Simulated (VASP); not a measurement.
ZnSe: phonons with PBE+D3(BJ)

Crystal: ZnSe.

```
CELL_PARAMETERS angstrom
0.00000 2.82747 2.82747
2.82747 0.00000 2.82747
2.82747 2.82747 0.00000
ATOMIC_POSITIONS crystal
Zn 0.00000 0.00000 0.00000
Se 0.25000 0.25000 0.25000
```

```yaml
Program: VASP 6.6.1
Task: phonons
Functional: PBE
Dispersion: D3(BJ)
Potentials_or_basis: VASP PAW PBE potentials, release 64 (Zn, Se)
Cutoff: 500 eV
k_mesh: 8 × 8 × 8
Occupations: gaussian, width 0.01 eV
Spin: no spin polarisation
Dipole_correction: no
Further_INCAR_settings: ALGO = Normal; EDIFF = 1e-08; IBRION = 6; POTIM = 0.015; NSW = 1
```

The highest phonon frequency at Γ, LO-TO splitting left out is 210 cm⁻¹. The dispersion energy per atom is -0.325 eV.

Phonon frequencies in cm⁻¹ (negative: imaginary):
```tsv
q point	frequencies
(0.000, 0.000, 0.000)	0 0 0 210 210 210
```

Wall time 67 s on 1 thread of Intel Xeon 8481C, on a shared host, peak memory 0.25 GiB.
